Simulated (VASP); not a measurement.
# SrO (P6_3mc) in VASP: notebook, part 3 of 3

VASP 6.6.1. Earlier steps stand in the parts before.

## 4. Relaxation of cell and atoms, LDA

INCAR

```
ALGO     = Normal         # electronic algorithm
EDIFF    = 1E-7           # SCF threshold, eV
EDIFFG   = -0.01          # ionic threshold
ENCUT    = 700            # plane-wave cutoff, eV
GGA_COMPAT= F            
IBRION   = 2              # ionic algorithm
ISIF     = 3              # what is computed and relaxed
ISMEAR   = 0              # smearing method
ISYM     = -1           
LASPH    = T              # aspherical terms in the spheres
LCHARG   = F              # write CHGCAR
LREAL    = F              # projectors in reciprocal space
LWAVE    = F              # write WAVECAR
NELM     = 120            # most SCF steps
NELMIN   = 4            
NSW      = 80             # ionic steps
PREC     = Accurate       # precision mode
SIGMA    = 0.01           # smearing width, eV
```

KPOINTS

```
explicit points
24
Reciprocal
  0.12500000   0.12500000   0.16666667 2
  0.12500000   0.12500000   0.50000000 2
  0.12500000   0.12500000   0.83333333 2
  0.12500000   0.37500000   0.16666667 2
  0.12500000   0.37500000   0.50000000 2
  0.12500000   0.37500000   0.83333333 2
  0.12500000   0.62500000   0.16666667 2
  0.12500000   0.62500000   0.50000000 2
  0.12500000   0.62500000   0.83333333 2
  0.12500000   0.87500000   0.16666667 2
  0.12500000   0.87500000   0.50000000 2
  0.12500000   0.87500000   0.83333333 2
  0.37500000   0.12500000   0.16666667 2
  0.37500000   0.12500000   0.50000000 2
  0.37500000   0.12500000   0.83333333 2
  0.37500000   0.37500000   0.16666667 2
  0.37500000   0.37500000   0.50000000 2
  0.37500000   0.37500000   0.83333333 2
  0.37500000   0.62500000   0.16666667 2
  0.37500000   0.62500000   0.50000000 2
  0.37500000   0.62500000   0.83333333 2
  0.37500000   0.87500000   0.16666667 2
  0.37500000   0.87500000   0.50000000 2
  0.37500000   0.87500000   0.83333333 2
```

POSCAR

```
SrO
1.0
    4.2754662700      0.0000000000      0.0000000000
   -2.1377331300      3.7026624000      0.0000000000
    0.0000000000      0.0000000000      5.1555949900
Sr O
2 2
Direct
    0.3333333333      0.6666666667      0.9381277000
    0.6666666667      0.3333333333      0.4381277000
    0.3333333333      0.6666666667      0.4368723000
    0.6666666667      0.3333333333      0.9368723000
```

Potentials or basis: VASP PAW LDA potentials, release 64 (Sr_sv, O).

Launch:

```bash
> cat potpaw_LDA.64/Sr_sv/POTCAR potpaw_LDA.64/O/POTCAR > POTCAR
> mpirun -np 1 vasp_std > vasp.out
```

OUTCAR:

```text
EDIFF = 1E-7
   EDIFFG = -0.01
   ENCUT = 700
   IBRION = 2
   ISIF = 3
   ISMEAR = 0
   ISYM = -1
   LASPH = T
   LREAL = F
   NELM = 120
   NELMIN = 4
   NSW = 80
   PREC = Accurate

 ion  position               nearest neighbor table
   1  0.333  0.667  0.938-   4 2.47   4 2.47   4 2.47   3 2.57   3 2.58   2 3.57   2 3.57   2 3.57
                             2 3.57   2 3.57   2 3.57
   2  0.667  0.333  0.438-   3 2.47   3 2.47   3 2.47   4 2.57   4 2.58   1 3.57   1 3.57   1 3.57
                             1 3.57   1 3.57   1 3.57
   3  0.333  0.667  0.437-   2 2.47   2 2.47   2 2.47   1 2.57   1 2.58
   4  0.667  0.333  0.937-   1 2.47   1 2.47   1 2.47   2 2.57   2 2.58

IMPORTANT INFORMATION: All symmetrisations will be switched off!
NOSYMM: (Re-)initialisation of all symmetry stuff for point group C_1.

----------------------------------------------------------------------------------------

                                     Primitive cell

  volume of cell :      81.6162

  direct lattice vectors                    reciprocal lattice vectors
     4.275466270  0.000000000  0.000000000     0.233892618  0.135037966  0.000000000
    -2.137733130  3.702662400  0.000000000     0.000000000  0.270075932  0.000000000
     0.000000000  0.000000000  5.155594990     0.000000000  0.000000000  0.193964034

  length of vectors
     4.275466270  4.275466265  5.155594990     0.270075932  0.270075932  0.193964034

  position of ions in fractional coordinates (direct lattice)
     0.333333333  0.666666667  0.938127700
     0.666666667  0.333333333  0.438127700
     0.333333333  0.666666667  0.436872300
     0.666666667  0.333333333  0.936872300

  ion indices of the primitive-cell ions
   primitive index   ion index
                 1           1
                 2           2
                 3           3
                 4           4

----------------------------------------------------------------------------------------

 KPOINTS: explicit points

Read explicit list of k-points.

 Found     24 k-points:

 Following reciprocal coordinates:
            Coordinates               Weight
  0.125000  0.125000  0.166667      0.041667
  0.125000  0.125000  0.500000      0.041667
  0.125000  0.125000  0.833333      0.041667
[... 46 lines left out ...]
   ISYM   =     -1    0-nonsym 1-usesym 2-fastsym
   POTIM  = 0.5000    time-step for ionic-motion
   TEBEG  =    0.0;   TEEND  =   0.0 temperature during run
   PSTRESS=    0.0 pullay stress
   NELECT =      32.0000    total number of electrons
   NUPDOWN=      -1.0000    fix difference up-down
   EMIN   =  10.00;   EMAX   =-10.00  energy-range for DOS
   EFERMI =   0.00;   METHOD = LEGACY
   ISMEAR =     0;   SIGMA  =   0.01  broadening in eV -4-tet -1-fermi 0-gaus
   EFERMI_NEDOS =   21; number of points for ismear=-14 and -15
   IALGO  =     38    algorithm
   IMIX   =      4    mixing-type and parameters
     AMIX     =   0.40;   BMIX     =  1.00
     AMIX_MAG =   1.60;   BMIX_MAG =  1.00
  volume/ion in A,a.u.               =      20.40       137.69
  Fermi-wavevector in a.u.,A,eV,Ry     =   1.198209  2.264287 19.533960  1.435706
  Thomas-Fermi vector in A             =   2.334104
   LORBIT       =      0    0 simple, 1 ext, 2 COOP (PROOUT), +10 PAW based schemes
   GGA     = CA    functional components
   LHFCALC =     F    Hartree Fock is set to
   AEXX    =    0.0000 exact exchange contribution
   IVDW    =     0    specifies the selected vdW correction
   LEPSILON=     F    determine dielectric tensor
   LRPA    =     F    only Hartree local field effects (RPA)
 conjugate gradient relaxation of ions
 non-spin polarized calculation
 Gauss-broadening in eV      SIGMA  =   0.01
  energy-cutoff  :      700.00
  volume of cell :       81.62
 maximum number of plane-waves:      3458
 NGX is ok and might be reduce to    40

--------------------------------------- Ionic step        1  -------------------------------------------

 number of electron      32.0000003 magnetization

 Free energy of the ion-electron system (eV)
  ---------------------------------------------------
  ext. energy  EPLUGINS =         0.00000000
  ---------------------------------------------------
  free energy    TOTEN  =       -26.36267869 eV

  energy without entropy =      -26.36267869  energy(sigma->0) =      -26.36267869

 E-fermi :   0.3489     XC(G=0):  -9.4573

 val. band max:        0.2380050820   @ k =   0.3750   0.3750   0.8333
 cond. band min:       3.5727575762   @ k =   0.1250   0.8750   0.1667
 fundamental gap:      3.3347524942
 Fermi energy:         0.3489198065

 k-point     1 :       0.1250    0.1250    0.1667
  band No.  band energies     occupation
      1     -31.6698      2.00000
      2     -31.5493      2.00000
      3     -15.1740      2.00000
      4     -15.0433      2.00000
      5     -14.0590      2.00000
      6     -13.9932      2.00000
[... 768 lines left out ...]
--------------------------------------- Ionic step        7  -------------------------------------------

 number of electron      31.9999999 magnetization

 Free energy of the ion-electron system (eV)
  ---------------------------------------------------
  ext. energy  EPLUGINS =         0.00000000
  ---------------------------------------------------
  free energy    TOTEN  =       -26.42065713 eV

  energy without entropy =      -26.42065713  energy(sigma->0) =      -26.42065713

 E-fermi :   0.5246     XC(G=0):  -9.6940

 val. band max:        0.4768495419   @ k =   0.3750   0.3750   0.8333
 cond. band min:       3.9694496638   @ k =   0.1250   0.8750   0.8333
 fundamental gap:      3.4926001219
 Fermi energy:         0.5245634826

 k-point     1 :       0.1250    0.1250    0.1667
  band No.  band energies     occupation
      1     -31.2446      2.00000
      2     -31.0920      2.00000
      3     -15.0464      2.00000
      4     -14.8955      2.00000
      5     -13.7018      2.00000
      6     -13.6163      2.00000
[... 572 lines left out ...]
  FREE ENERGIE OF THE ION-ELECTRON SYSTEM (eV)
  ---------------------------------------------------
  free  energy   TOTEN  =       -26.4206571261 eV

  energy  without entropy=      -26.4206571261  energy(sigma->0) =      -26.42065713

 reached required accuracy - stopping structural energy minimisation
```

OSZICAR:

```text
N       E                     dE             d eps       ncg     rms          rms(c)
DAV:   1     0.249230479652E+03    0.24923E+03   -0.19341E+04   960   0.188E+03
[... 66 lines left out ...]
DAV:   1    -0.264207199133E+02   -0.92332E-04   -0.86736E-03   960   0.727E-01    0.808E-02
DAV:   2    -0.264206747368E+02    0.45176E-04   -0.34604E-04  1160   0.141E-01    0.337E-02
DAV:   3    -0.264206603811E+02    0.14356E-04   -0.23854E-05  1164   0.454E-02    0.284E-02
DAV:   4    -0.264206570582E+02    0.33229E-05   -0.12609E-05  1620   0.218E-02    0.194E-02
DAV:   5    -0.264206571665E+02   -0.10831E-06   -0.15346E-06  1324   0.786E-03    0.685E-03
DAV:   6    -0.264206571291E+02    0.37409E-07   -0.14440E-06  1824   0.763E-03    0.243E-03
DAV:   7    -0.264206571261E+02    0.29504E-08   -0.76744E-08   664   0.211E-03
   7 F= -.26420657E+02 E0= -.26420657E+02  d E =-.295509E-04
```

CONTCAR:

```text
SrO
   1.00000000000000
     4.2005822475928252   -0.0000290611618150   -0.0000000068486051
    -2.1003162878160344    3.6377970551214758    0.0000000059443262
    -0.0000000071735626    0.0000000044613743    5.0590938610132401
  Sr              O
     2     2
Direct
     0.3333437674224473    0.6666563015925717    0.9377789234692160
     0.6666562340939304    0.3333437027788727    0.4377789253767527
     0.3333456395980069    0.6666543736460000    0.4372210886664636
     0.6666543588856154    0.3333456219825557    0.9372210624875679

  0.00000000E+00  0.00000000E+00  0.00000000E+00
  0.00000000E+00  0.00000000E+00  0.00000000E+00
  0.00000000E+00  0.00000000E+00  0.00000000E+00
  0.00000000E+00  0.00000000E+00  0.00000000E+00
```

It took 1.8 min on 1 thread of Intel Xeon 6975P-C (Granite Rapids), shared host; peak memory 0.26 GiB.

What came out:

```
Free energy                           : -26.4207 eV
Relaxed volume                        : 19.33 Å³/atom
Relaxed cell                          : a = 4.201 Å, b = 4.201 Å, c = 5.059 Å, α = 90.00°, β = 90.00°, γ = 120.00°
Space group after relaxing (to 0.1 Å) : P6_3/mmc (No. 194)
Energy gained by relaxing             : 14.5 meV/atom
Ionic steps                           : 7
Pressure after relaxing               : 0.0 GPa
Largest force after relaxing          : 0.007 eV/Å
Band gap on the k mesh                : 3.49 eV (least direct gap 3.77 eV)
```

Forces on the atoms (eV/Å):
```
Sr   0.000  0.000 -0.007
Sr   0.000  0.000 -0.007
O    0.000  0.000  0.007
O    0.000  0.000  0.007
```

Step by step:
```tsv
step	energy change (eV)	largest force (eV/Å)	pressure (GPa)	volume (Å³)
1	0.0000	0.0114	-4.09	81.62
2	-0.0476	0.0159	1.97	75.62
3	-0.0579	0.0147	-0.01	77.31
4	-0.0579	0.0148	0.08	77.23
5	-0.0579	0.0110	-0.04	77.34
6	-0.0579	0.0106	-0.05	77.35
7	-0.0580	0.0073	-0.01	77.31
```

Final structure:
```cif
data_structure
_symmetry_space_group_name_H-M 'P 1'
_symmetry_Int_Tables_number 1
_cell_length_a 4.2006
_cell_length_b 4.2006
_cell_length_c 5.0591
_cell_angle_alpha 90.000
_cell_angle_beta 90.000
_cell_angle_gamma 120.001
_cell_volume 77.31
loop_
_atom_site_label
_atom_site_type_symbol
_atom_site_fract_x
_atom_site_fract_y
_atom_site_fract_z
_atom_site_occupancy
Sr1 Sr 0.33334 0.66666 0.93778 1
Sr2 Sr 0.66666 0.33334 0.43778 1
O1 O 0.33335 0.66665 0.43722 1
O2 O 0.66665 0.33335 0.93722 1
```

Levels at points of the mesh, in eV from the valence-band top:
```
           k point  band 14  band 15  band 16  band 17  band 18  band 19
(0.12, 0.12, 0.17)    -0.58    -0.37    -0.31     4.15     5.62     6.54
```

Caveat: a shifted mesh leaves out Γ, where band edges can lie. A k mesh can miss the band edges.

## 5. The runs side by side

| level | potentials or basis | gap on the mesh (eV) | pressure (GPa) | relaxed volume (Å³/atom) | largest force (eV/Å) |
| --- | --- | --- | --- | --- | --- |
| BLYP+D3(BJ) | VASP PAW PBE potentials, release 64 (Sr_sv, O) | 3.66 | 0.0 | 20.29 | 0.01 |
| PBEsol | VASP PAW PBE potentials, release 64 (Sr_sv, O) | 3.45 | 0.0 | 19.97 | 0.01 |
| LDA | VASP PAW LDA potentials, release 64 (Sr_sv, O) | 3.49 | 0.0 | 19.33 | 0.01 |

Alike in all rows: task relaxation of cell and atoms; no spin polarisation; cell relaxed; k mesh 4 × 4 × 3, shifted; cutoff (eV) 700; smearing gaussian 0.01 eV.

Caveats: a shifted mesh leaves out Γ, where band edges can lie; the PAW data sets were made with another functional, which shifts forces and pressure a little (at least some runs).

Absolute energies hang on the potentials; compare differences alone.
